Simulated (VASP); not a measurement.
ZrS: single point with PBEsol

The system is ZrS.

```
CELL_PARAMETERS angstrom
0.09953 2.48826 2.48826
2.48826 0.09953 2.48826
2.48826 2.48826 0.09953
ATOMIC_POSITIONS crystal
Zr 0.00000 0.00000 0.00000
S 0.50000 0.50000 0.50000
```

* Program: VASP 6.6.1
* Task: single point
* Functional: PBEsol
* Potentials or basis: VASP PAW PBE potentials, release 64 (Zr_sv, S)
* Cutoff: 520 eV
* k mesh: 16 × 16 × 16
* Occupations: gaussian, width 0.15 eV
* Spin: no spin polarisation

- Pressure: 38.0 GPa
- Band gap on the k mesh: zero (bands 9 and 10 overlap by 3.49 eV)

Stress tensor (GPa, compression positive):
```
38.01 -1.42 -1.42
-1.42 38.01 -1.42
-1.42 -1.42 38.01
```

Levels at points of the mesh, in eV from the Fermi level:
```
           k point  band 7  band 8  band 9  band 10  band 11  band 12
(0.00, 0.00, 0.00)   -3.28   -3.28   -2.41    -1.63    -1.63    -0.90
(0.50, 0.00, 0.00)   -7.18   -6.69    1.49     2.07     2.55     3.13
(0.50, 0.50, 0.00)   -4.58   -4.55   -4.22     0.64     2.97     3.40
(0.50, 0.50, 0.50)   -6.46   -6.46    1.86     1.86     2.33     2.34
```

Wall time 3.6 min on 1 thread of Intel(R) Xeon(R) Platinum 8259CL CPU @ 2.50GHz (Skylake/Cascade Lake), on a shared host, peak memory 0.31 GiB.

Caveat: the cell stands under pressure; the PAW data sets were made with another functional, which shifts forces and pressure a little.
